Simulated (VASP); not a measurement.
MnAs: single point with r2SCAN

Crystal: MnAs.

```
Mn As
1.0
     3.71000    0.00000    0.00000
    -1.85500    3.21295    0.00000
     0.00000    0.00000    5.69100
Mn As
2 2
Direct
  0.00000 0.00000 0.00000
  0.00000 0.00000 0.50000
  0.33333 0.66667 0.25000
  0.66667 0.33333 0.75000
```

```yaml
Program: VASP 6.6.1
Task: single point
Functional: r2SCAN
Potentials_or_basis: VASP PAW PBE potentials, release 64 (Mn_pv, As)
Cutoff: 520 eV
k_mesh: 10 × 10 × 6
Occupations: fermi-dirac, width 0.05 eV
Spin: no spin polarisation
Dipole_correction: no
Further_INCAR_settings: ALGO = Normal; EDIFF = 1e-06; NBANDS = 26
```

```yaml
Pressure: -21.8 GPa
Band_gap_on_the_k_mesh: zero (bands 18 and 19 overlap by 0.17 eV)
```

Stress tensor (GPa, compression positive):
```
-21.70   0.00   0.00
  0.00 -21.70   0.00
  0.00   0.00 -22.02
```

Levels at points of the mesh, in eV from the Fermi level:
```tsv
k point	band 14	band 15	band 16	band 17	band 18	band 19	band 20	band 21	band 22	band 23
(0.00, 0.00, 0.00)	-1.15	-0.66	-0.66	0.08	0.08	0.87	0.87	1.48	1.74	4.11
(0.50, 0.00, 0.00)	-1.90	-1.80	-0.28	-0.21	-0.12	-0.01	0.06	0.40	1.31	2.71
(0.00, 0.00, 0.50)	-2.20	-0.69	-0.69	-0.69	-0.69	0.28	0.28	3.06	3.06	3.06
(0.50, 0.00, 0.50)	-2.44	-0.86	-0.86	-0.08	-0.08	0.09	0.09	1.66	1.66	2.69
```

Wall time 3.6 min on 1 thread of AMD EPYC 9R45 96-Core Processor (Zen 5), with other jobs on the host, peak memory 0.21 GiB.

Caveat: the cell stands under tension; the PAW data sets were made with another functional, which shifts forces and pressure a little; the run has no spin polarisation. Spin polarisation is off, so any magnetic state and its effect on volume and gap are missing.
